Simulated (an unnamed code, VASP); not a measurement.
# Ge3PdRu in VASP and in the unnamed code

INCAR

```
SYSTEM = Ge3PdRu
PREC = Accurate
ENCUT = 600
EDIFF = 1E-6
ISMEAR = 0
SIGMA = 0.1
LREAL = .False.
LASPH = .True.
NELM = 80
ALGO = Normal
ISIF = 3
LWAVE = .False.
LCHARG = .False.
GGA = PE
IBRION = 2
NSW = 100
EDIFFG = -0.01
```

KPOINTS

```
Automatic mesh
0
Gamma
  8 8 8
  0 0 0
```

The input POSCAR:

```
Ge3PdRu
1.0
    4.9538332593      0.0000000000      0.0000000000
    0.0000000000      4.9538332593      0.0000000000
    0.0000000000      0.0000000000      4.7717203940
Ge Ru Pd
3 1 1
Direct
    0.0000000000      0.5000000000      0.0000000000
    0.5000000000      0.0000000000      0.0000000000
    0.5000000000      0.5000000000      0.5000000000
    0.5000000000      0.5000000000      0.0000000000
    0.0000000000      0.0000000000      0.0000000000
```

Input for the unnamed code:

```yaml
crystal:
  lattice:
    - [4.9538332593, 0.0, 0.0]
    - [0.0, 4.9538332593, 0.0]
    - [0.0, 0.0, 4.771720394]
  atoms:
    - { symbol: Ge, position: [0.0, 0.5, 0.0] }
    - { symbol: Ge, position: [0.5, 0.0, 0.0] }
    - { symbol: Ge, position: [0.5, 0.5, 0.5] }
    - { symbol: Ru, position: [0.5, 0.5, 0.0] }
    - { symbol: Pd, position: [0.0, 0.0, 0.0] }
basis:
  ecutwfc: 420
kpoints:
  mp_grid: { grid: [8, 8, 8] }
hamiltonian:
  xc: pbe
scf:
  occupations: { method: gaussian, width: 0.1 }
output:
  forces: true
  stress: true
  eigenvalues: true
  write_density: true
  write_potential: true
  elf: true
  volumetric_format: npy
relax:
  adjacent_minimum: "off"
  f_tol: 0.01
  max_steps: 80
  cell: { stress_tol: 0.05 }
```

Alike in both runs: task relaxation of cell and atoms; functional PBE; k mesh 8 × 8 × 8; occupations gaussian, width 0.1 eV; no spin polarisation.

```csv
,VASP,unnamed code
version,VASP 6.6.1,unnamed code
potentials or method,"VASP PAW PBE potentials, release 64 (Ge_d, Ru_pv, Pd)","scalar-relativistic, plane waves, PAW"
plane-wave cutoff (eV),600,420
valence electrons in the cell,66,76
```

```tsv
	VASP	unnamed code	unnamed code less VASP
gap on the k mesh at the Fermi level, each at its own relaxed structure (eV)	none	none	-
relaxed volume (Å³/atom)	23.50	23.48	-0.027
relaxed length of the cell vector where the two differ most in proportion (Å)	4.749	4.747	-0.0026
```

A gap of «none» marks a metal or a gap that the smearing closes. VASP's potentials hold 66 valence electrons a cell and the unnamed code's 76, so a difference there can come from the potentials and not from the codes.

How long it took:

- unnamed code: 82 s of wall time on 1 thread of an Intel Xeon Platinum 8259CL (Skylake/Cascade Lake), started by `dft run input.yaml --threads 1 --pin off --max-ram 2560MiB --backend cpu --events-out ev --progress --plain --runs-dir out`.

Each time is that of a single run on a shared host, so it is rough. The unnamed code's time covers its whole relaxation, of 4 steps. The unnamed code was a development build.
